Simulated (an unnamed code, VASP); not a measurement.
## Two plane-wave programs on Ga2O3

```
CELL_PARAMETERS angstrom
6.31168 -1.56512 0.00253
6.31168 1.56512 0.00253
-1.43004 0.00000 5.63998
ATOMIC_POSITIONS crystal
Ga 0.09052 0.09052 0.79479
Ga 0.90948 0.90948 0.20521
Ga 0.65873 0.65873 0.31448
Ga 0.34127 0.34127 0.68552
O 0.16421 0.16421 0.10916
O 0.83579 0.83579 0.89084
O 0.17334 0.17334 0.56352
O 0.82666 0.82666 0.43648
O 0.49629 0.49629 0.25624
O 0.50371 0.50371 0.74376
```

Change from the starting cell: strain +0.0300 x Voigt [1, 1, 0, 0, 0, 0], atoms carried along.

Alike in both runs: task single point; functional r2SCAN; k mesh 8 × 8 × 4; occupations gaussian, width 0.05 eV; no spin polarisation.

```csv
,VASP,unnamed code
version,VASP 6.6.1,unnamed code
potentials or method,"VASP PAW PBE potentials, release 64 (Ga_d, O)","scalar-relativistic, plane waves, PAW"
plane-wave cutoff (eV),520,500
valence electrons in the cell,88,88
```

The unnamed code gave:

```
gap on the k mesh at the Fermi level (eV)                     : 2.34
least direct gap on the mesh (eV)                             : 2.34
pressure (GPa)                                                : -10.9
traceless stress, the component that is largest in VASP (GPa) : 6.11
rms of the force components (eV/Å)                            : 0.213
```

**Question.** Which values does VASP return?

**Answer.** gap on the k mesh at the Fermi level (eV): 2.33; least direct gap on the mesh (eV): 2.33; pressure (GPa): -9.5; traceless stress, the component that is largest in VASP (GPa): 6.14; rms of the force components (eV/Å): 0.211.

VASP's potentials were made for PBE, not for r2SCAN. Atom by atom the forces differ by 0.033 eV/Å (rms over components). With one functional, cell and mesh, what is left measures potentials, basis and numerics.

How long it took:

|  | VASP | unnamed code |
| --- | --- | --- |
| wall time | not given | 14 s |
| run on | 1 core | 2 threads |
| processor | virtual AMD Turin | Intel Xeon 6975P-C (Granite Rapids) |
| launch command | `mpirun -np 1 vasp_std > vasp.out` | `dft run input.yaml --threads 2 --pin off --max-ram 5120MiB --backend cpu --events-out ev --progress --plain --runs-dir out` |

Each time is that of a single run on a shared host, so it is rough. A time includes anything else that the run computed. The unnamed code was a development build. These times show the scale of the cost.
